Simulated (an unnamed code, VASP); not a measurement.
## One calculation of LaMg2, two programs

Contents of INCAR:

```
SYSTEM = LaMg2
ALGO = Normal ; EDIFF = 1E-6
EDIFFG = -0.002 ; ENCUT = 600
GGA = CA ; IBRION = 2
ISIF = 3 ; ISMEAR = 0
LASPH = .TRUE. ; LCHARG = .FALSE.
LREAL = .FALSE. ; LWAVE = .FALSE.
NELM = 100 ; NSW = 100
PREC = Accurate ; SIGMA = 0.1
```

Contents of KPOINTS:

```
k-points
0
G
  8 8 8
  0 0 0
```

Contents of POSCAR:

```
LaMg2
1.0
    0.0000000000      4.2829499609      4.2829499609
    4.2829499609      0.0000000000      4.2829499609
    4.2829499609      4.2829499609      0.0000000000
La Mg
2 4
Direct
    0.7500000000      0.7500000000      0.7500000000
    0.5000000000      0.5000000000      0.5000000000
    0.1250000000      0.1250000000      0.1250000000
    0.6250000000      0.1250000000      0.1250000000
    0.1250000000      0.1250000000      0.6250000000
    0.1250000000      0.6250000000      0.1250000000
```

Input for the unnamed code:

```yaml
crystal:
  lattice:
    - [0.0, 4.2829499607, 4.2829499607]
    - [4.2829499607, 0.0, 4.2829499607]
    - [4.2829499607, 4.2829499607, 0.0]
  atoms:
    - { symbol: La, position: [0.75, 0.75, 0.75] }
    - { symbol: La, position: [0.5, 0.5, 0.5] }
    - { symbol: Mg, position: [0.125, 0.125, 0.125] }
    - { symbol: Mg, position: [0.625, 0.125, 0.125] }
    - { symbol: Mg, position: [0.125, 0.125, 0.625] }
    - { symbol: Mg, position: [0.125, 0.625, 0.125] }
basis:
  ecutwfc: 420
kpoints:
  mp_grid: { grid: [8, 8, 8] }
hamiltonian:
  xc: lda
scf:
  occupations: { method: gaussian, width: 0.1 }
output:
  forces: true
  stress: true
  eigenvalues: true
relax:
  adjacent_minimum: "off"
  f_tol: 0.002
  max_steps: 80
  cell: { stress_tol: 0.02 }
```

Alike in both runs: task relaxation of cell and atoms; functional LDA; k mesh 8 × 8 × 8; occupations gaussian, width 0.1 eV; no spin polarisation.

|  | VASP | unnamed code |
| --- | --- | --- |
| version | VASP 6.6.1 | unnamed code |
| potentials or method | VASP PAW LDA potentials, release 64 (La, Mg) | scalar-relativistic, plane waves, PAW |
| plane-wave cutoff (eV) | 600 | 420 |
| valence electrons in the cell | 30 | 62 |

VASP gave:

```
gap on the k mesh at the Fermi level, each at its own relaxed structure (eV)  : none
relaxed volume (Å³/atom)                                                      : 25.97
relaxed length of the cell vector where the two differ most in proportion (Å) : 6.040
```

Problem. Which values does the unnamed code return?

Solution. gap on the k mesh at the Fermi level, each at its own relaxed structure (eV): none; relaxed volume (Å³/atom): 26.19; relaxed length of the cell vector where the two differ most in proportion (Å): 6.057.

LDA's correlation is that of Perdew and Zunger in VASP and of Perdew and Wang (1992) in the unnamed code. A gap of «none» marks a metal or a gap that the smearing closes. VASP's potentials hold 30 valence electrons a cell and the unnamed code's 62, so a difference there can come from the potentials and not from the codes.

Spin-orbit coupling is off throughout.

Run times:

|  | unnamed code | VASP |
| --- | --- | --- |
| wall time | 22 s | not given |
| run on | 1 thread | 1 core |
| processor | Arm Neoverse V1 | AMD EPYC 9R45 (Zen 5) |
| launch command | `dft run input.yaml --threads 1 --pin off --max-ram 3072MiB --backend cpu --events-out ev --progress --plain --runs-dir out` | `mpirun -np 1 vasp_std > vasp.out` |

Each time is that of a single run on a shared host, so it is rough. The unnamed code's time covers its whole relaxation, of 2 steps. The unnamed code was a development build.
